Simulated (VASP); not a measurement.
# RbBr (Fm-3m) in VASP: settings compared

RbBr is run at these levels: PBE, r2SCAN, HSE06; tasks: single point.

Program: VASP 6.6.1. These are calculated values, not measurements. Logs are shortened: lines on timing, memory, paths and dates and some standing lists are left out, and cuts for length are marked.

## 1. The cell of the first run

Symmetry: Fm-3m, No. 225, cubic system. Conventional cell: a = 7.196 Å, b = 7.196 Å, c = 7.196 Å, α = 90.00°, β = 90.00°, γ = 90.00°. Rb (site symmetry m-3m) has 6 Br at 3.60 Å within 4.7 Å. Within 4.7 Å of Br (site symmetry m-3m) lie 6 Rb at 3.60 Å.

## 2. Single point, PBE (strain +4.0%)

Input file INCAR:

```
PREC = Accurate
ENCUT = 520
EDIFF = 1E-6
ISMEAR = -1
SIGMA = 0.02
LREAL = F
LASPH = T
NELM = 80
ALGO = Normal
ISIF = 2
LWAVE = F
LCHARG = F
GGA = PE
NBANDS = 15
```

Input file KPOINTS:

```
Automatic mesh
0
Gamma
  6 6 6
```

Input file POSCAR:

```
RbBr
1.0
    0.0000000000      3.5982209037      3.5982209037
    3.5982209037      0.0000000000      3.5982209037
    3.5982209037      3.5982209037      0.0000000000
Rb Br
1 1
Direct
    0.0000000000      0.0000000000      0.0000000000
    0.5000000000      0.5000000000      0.5000000000
```

Potentials or basis: VASP PAW PBE potentials, release 64 (Rb_sv, Br).

On the command line:

```
$ cat potpaw_PBE.64/Rb_sv/POTCAR potpaw_PBE.64/Br/POTCAR > POTCAR
$ mpirun -np 1 vasp_std > vasp.out
```

OUTCAR:

```text
PREC = Accurate
   ENCUT = 520
   EDIFF = 1E-6
   ISMEAR = -1
   LREAL = F
   LASPH = T
   NELM = 80
   ISIF = 2
   GGA = PE

 ion  position               nearest neighbor table
   1  0.000  0.000  0.000-   2 3.60   2 3.60   2 3.60   2 3.60   2 3.60   2 3.60
   2  0.500  0.500  0.500-   1 3.60   1 3.60   1 3.60   1 3.60   1 3.60   1 3.60

  LATTYP: Found a face centered cubic cell.
 ALAT       =     7.1964418074

  Lattice vectors:

 A1 = (   0.0000000000,   3.5982209037,   3.5982209037)
 A2 = (   3.5982209037,   0.0000000000,   3.5982209037)
 A3 = (   3.5982209037,   3.5982209037,   0.0000000000)

Analysis of symmetry for initial positions (statically):
=====================================================================
 Subroutine PRICEL returns:
 Original cell was already a primitive cell.

 Routine SETGRP: Setting up the symmetry group for a
 face centered cubic supercell.

 Subroutine GETGRP returns: Found 48 space group operations
 (whereof 48 operations were pure point group operations)
 out of a pool of 48 trial point group operations.

The static configuration has the point symmetry O_h .

Analysis of symmetry for dynamics (positions and initial velocities):
=====================================================================
 Subroutine PRICEL returns:
 Original cell was already a primitive cell.

 Routine SETGRP: Setting up the symmetry group for a
 face centered cubic supercell.

 Subroutine GETGRP returns: Found 48 space group operations
 (whereof 48 operations were pure point group operations)
 out of a pool of 48 trial point group operations.

The dynamic configuration has the point symmetry O_h .

 Subroutine INISYM returns: Found 48 space group operations
 (whereof 48 operations are pure point group operations),
 and found     1 'primitive' translations

----------------------------------------------------------------------------------------

                                     Primitive cell

  volume of cell :      93.1737

  direct lattice vectors                    reciprocal lattice vectors
     0.000000000  3.598220904  3.598220904    -0.138957561  0.138957561  0.138957561
     3.598220904  0.000000000  3.598220904     0.138957561 -0.138957561  0.138957561
     3.598220904  3.598220904  0.000000000     0.138957561  0.138957561 -0.138957561

  length of vectors
     5.088652802  5.088652802  5.088652802     0.240681555  0.240681555  0.240681555

  position of ions in fractional coordinates (direct lattice)
     0.000000000  0.000000000  0.000000000
     0.500000000  0.500000000  0.500000000

  ion indices of the primitive-cell ions
[... 77 lines left out ...]
   NELECT =      16.0000    total number of electrons
   NUPDOWN=      -1.0000    fix difference up-down
   EMIN   =  10.00;   EMAX   =-10.00  energy-range for DOS
   EFERMI =   0.00;   METHOD = LEGACY
   ISMEAR =    -1;   SIGMA  =   0.02  broadening in eV -4-tet -1-fermi 0-gaus
   EFERMI_NEDOS =   21; number of points for ismear=-14 and -15
   IALGO  =     38    algorithm
   IMIX   =      4    mixing-type and parameters
     AMIX     =   0.40;   BMIX     =  1.00
     AMIX_MAG =   1.60;   BMIX_MAG =  1.00
  volume/ion in A,a.u.               =      46.59       314.38
  Fermi-wavevector in a.u.,A,eV,Ry     =   0.909949  1.719554 11.265719  0.828007
  Thomas-Fermi vector in A             =   2.034054
   LORBIT       =      0    0 simple, 1 ext, 2 COOP (PROOUT), +10 PAW based schemes
   GGA     = PE    functional components
   LHFCALC =     F    Hartree Fock is set to
   AEXX    =    0.0000 exact exchange contribution
   IVDW    =     0    specifies the selected vdW correction
   LEPSILON=     F    determine dielectric tensor
   LRPA    =     F    only Hartree local field effects (RPA)
 non-spin polarized calculation
  energy-cutoff  :      520.00
  volume of cell :       93.17
 maximum number of plane-waves:      2565
 NGX is ok and might be reduce to    40

 number of electron      16.0000001 magnetization

 Free energy of the ion-electron system (eV)
  ---------------------------------------------------
  ext. energy  EPLUGINS =         0.00000000
  ---------------------------------------------------
  free energy    TOTEN  =        -6.09952984 eV

  energy without entropy =       -6.09952984  energy(sigma->0) =       -6.09952984

 E-fermi :  -1.8001     XC(G=0):  -6.6735

 val. band max:       -2.2446608459   @ k =   0.0000   0.0000   0.0000
 cond. band min:       1.7725219105   @ k =   0.0000   0.0000   0.0000
 fundamental gap:      4.0171827564
 Fermi energy:        -1.8001220943

 k-point     1 :       0.0000    0.0000    0.0000
  band No.  band energies     occupation
      1     -26.9925      2.00000
      2     -14.2995      2.00000
      3     -11.0575      2.00000
      4     -11.0575      2.00000
      5     -11.0575      2.00000
      6      -2.2447      2.00000
      7      -2.2447      2.00000
      8      -2.2447      2.00000
      9       1.7725      0.00000
     10       4.9574      0.00000
     11       4.9574      0.00000
     12       4.9574      0.00000
     13       5.7507      0.00000
     14       5.7507      0.00000
[... 257 lines left out ...]
      2     -14.2742      2.00000
      3     -11.1425      2.00000
      4     -11.1124      2.00000
      5     -11.0630      2.00000
      6      -2.6134      2.00000
      7      -2.5566      2.00000
      8      -2.4762      2.00000
      9       4.0355      0.00000
     10       5.0067      0.00000
     11       5.3611      0.00000
     12       6.1122      0.00000
     13       7.2511      0.00000
     14       8.0229      0.00000
     15       8.3232      0.00000

------------------------ aborting loop because EDIFF is reached ----------------------------------------

  FORCE on cell =-STRESS in cart. coord.  units (eV):
  Direction    XX          YY          ZZ          XY          YZ          ZX
  --------------------------------------------------------------------------------------
  -------------------------------------------------------------------------------------
  Total       -0.4263677     -0.4263677     -0.4263677      0.0000000      0.0000000      0.0000000
  in kB       -7.3316453     -7.3316453     -7.3316453      0.0000000      0.0000000      0.0000000
  external PRESSURE =      -7.3316453 kB  Pullay stress =       0.0000000 kB

 VOLUME and BASIS-vectors are now :
 -----------------------------------------------------------------------------
  energy-cutoff  :      520.00
  volume of cell :       93.17
      direct lattice vectors                 reciprocal lattice vectors
     0.000000000  3.598220904  3.598220904    -0.138957561  0.138957561  0.138957561
     3.598220904  0.000000000  3.598220904     0.138957561 -0.138957561  0.138957561
     3.598220904  3.598220904  0.000000000     0.138957561  0.138957561 -0.138957561

 POSITION                                       TOTAL-FORCE (eV/Angst)
 -----------------------------------------------------------------------------------
      0.00000      0.00000      0.00000        -0.000000      0.000000     -0.000000
      3.59822      3.59822      3.59822         0.000000     -0.000000      0.000000
 -----------------------------------------------------------------------------------
    total drift:                                0.000000     -0.000000      0.000000

  FREE ENERGIE OF THE ION-ELECTRON SYSTEM (eV)
  ---------------------------------------------------
  free  energy   TOTEN  =        -6.0995298426 eV

  energy  without entropy=       -6.0995298425  energy(sigma->0) =       -6.09952984
```

Run time: 16 s. Hardware: 1 thread of Intel Xeon Platinum 8559C (Emerald Rapids), shared host; peak memory 0.24 GiB.

What came out:

```yaml
Free_energy: -6.0995 eV
Pressure: -0.7 GPa
Band_gap_on_the_k_mesh: 4.02 eV
```

Levels at points of the mesh, in eV from the valence-band top:
| k point | band 5 | band 6 | band 7 | band 8 | band 9 | band 10 | band 11 | band 12 |
| --- | --- | --- | --- | --- | --- | --- | --- | --- |
| (0.00, 0.00, 0.00) | -8.81 | 0.00 | 0.00 | 0.00 | 4.02 | 7.20 | 7.20 | 7.20 |
| (0.50, 0.00, 0.00) | -8.80 | -0.76 | -0.24 | -0.24 | 6.43 | 7.18 | 9.03 | 9.03 |
| (0.50, 0.50, 0.00) | -8.85 | -0.42 | -0.15 | -0.15 | 5.71 | 6.59 | 8.47 | 8.85 |

Caveat: the cell differs from its parent crystal (strain +4.0%).

## 3. Single point, r2SCAN (strain +4.0%)

POSCAR is that of step 2.

Input file INCAR.step1:

```
  PREC = Accurate
  ENCUT = 520
  ISMEAR = 0
  SIGMA = 0.01
  LREAL = F
  LASPH = T
  NELM = 100
  NBANDS = 15
  GGA = PE
  ALGO = Normal
  EDIFF = 1E-4
  LWAVE = T
  LCHARG = F
```

Input file INCAR.step2:

```
  PREC = Accurate
  ENCUT = 520
  EDIFF = 1E-6
  ISMEAR = 0
  SIGMA = 0.01
  LREAL = F
  LASPH = T
  NELM = 100
  ALGO = Normal
  ISIF = 2
  LWAVE = F
  LCHARG = F
  METAGGA = R2SCAN
  LMIXTAU = T
  NBANDS = 15
  ISTART = 1
```

KPOINTS is that of step 2.

Potentials or basis: VASP PAW PBE potentials, release 64 (Rb_sv, Br).

On the command line:

```
$ cat potpaw_PBE.64/Rb_sv/POTCAR potpaw_PBE.64/Br/POTCAR > POTCAR
$ cp INCAR.step1 INCAR
$ mpirun -np 1 vasp_std > vasp.out
$ cp INCAR.step2 INCAR
$ mpirun -np 1 vasp_std > vasp.out
```

It took 61 s on 1 thread of Intel Xeon Platinum 8559C (Emerald Rapids), shared host; peak memory 0.26 GiB.

Results (log left out):

| Property | Result |
| --- | --- |
| Free energy | -31.1140 eV |
| Pressure | -1.2 GPa |
| Band gap on the k mesh | 4.62 eV |

Levels at points of the mesh, in eV from the valence-band top:
```csv
k point,band 6,band 7,band 8,band 9,band 10,band 11
"(0.00, 0.00, 0.00)",0.00,0.00,0.00,4.62,7.82,7.82
"(0.50, 0.00, 0.00)",-0.75,-0.24,-0.24,6.92,7.76,9.77
"(0.50, 0.50, 0.00)",-0.43,-0.15,-0.15,6.18,7.40,8.97
```

Caveat: the cell differs from its parent crystal (strain +4.0%); the PAW data sets were made with another functional, which shifts forces and pressure a little.

## 4. Single point, HSE06 (strain +4.0%)

POSCAR is that of step 3.

Input file INCAR.step1:

```
SYSTEM = RbBr
PREC = Accurate
ENCUT = 520
EDIFF = 1E-5
ISMEAR = 0
SIGMA = 0.01
LREAL = .False.
LASPH = .True.
NELM = 80
ALGO = Normal
ISIF = 2
LWAVE = .True.
LCHARG = .False.
GGA = PE
NBANDS = 15
```

Input file INCAR.step2:

```
SYSTEM = RbBr
PREC = Accurate
ENCUT = 520
EDIFF = 1E-6
ISMEAR = 0
SIGMA = 0.01
LREAL = .False.
LASPH = .True.
NELM = 80
ALGO = Normal
ISIF = 2
LWAVE = .False.
LCHARG = .False.
GGA = PE
LHFCALC = .True.
HFSCREEN = 0.2079
PRECFOCK = Normal
ISTART = 1
NBANDS = 15
```

Input file KPOINTS:

```
regular mesh
0
Gamma
  4 4 4
  0 0 0
```

On the command line:

```
$ cat potpaw_PBE.64/Rb_sv/POTCAR potpaw_PBE.64/Br/POTCAR > POTCAR
$ cp INCAR.step1 INCAR
$ mpirun -np 1 vasp_std > vasp.out
$ cp INCAR.step2 INCAR
$ mpirun -np 1 vasp_std > vasp.out
```

It took 5.3 min on 1 thread of Intel Xeon Platinum 8559C (Emerald Rapids), shared host; peak memory 0.35 GiB.

It converged, with:

```yaml
Free_energy: -7.0484 eV
Pressure: -0.9 GPa
Band_gap_on_the_k_mesh: 5.15 eV
```

Levels at points of the mesh, in eV from the valence-band top:
```tsv
k point	band 5	band 6	band 7	band 8	band 9	band 10	band 11	band 12
(0.00, 0.00, 0.00)	-9.33	0.00	0.00	0.00	5.15	8.44	8.44	8.44
(0.50, 0.00, 0.00)	-9.31	-0.78	-0.25	-0.25	7.55	8.40	10.41	10.41
(0.50, 0.50, 0.00)	-9.37	-0.44	-0.15	-0.15	6.84	7.84	9.65	10.27
```

Caveat: the cell differs from its parent crystal (strain +4.0%); the PAW data sets were made with another functional, which shifts forces and pressure a little.

## 5. Summary

| level | k mesh | smearing | grid for exact exchange (PRECFOCK) | share of exact exchange | screening parameter | gap on the mesh (eV) | pressure (GPa) |
| --- | --- | --- | --- | --- | --- | --- | --- |
| PBE | 6 × 6 × 6 | fermi-dirac 0.02 eV | - | - | - | 4.02 | -0.7 |
| r2SCAN | 6 × 6 × 6 | gaussian 0.01 eV | - | - | - | 4.62 | -1.2 |
| HSE06 | 4 × 4 × 4 | gaussian 0.01 eV | Normal | 0.25 | 0.2079 1/Å | 5.15 | -0.9 |

Alike in all rows: task single point; potentials or basis VASP PAW PBE potentials, release 64 (Rb_sv, Br); no spin polarisation; cell as given; cutoff (eV) 520.

Caveats: the PAW data sets were made with another functional, which shifts forces and pressure a little (at least some runs).

Total energies depend on the potentials used, so only differences within one code and one set of settings carry meaning.
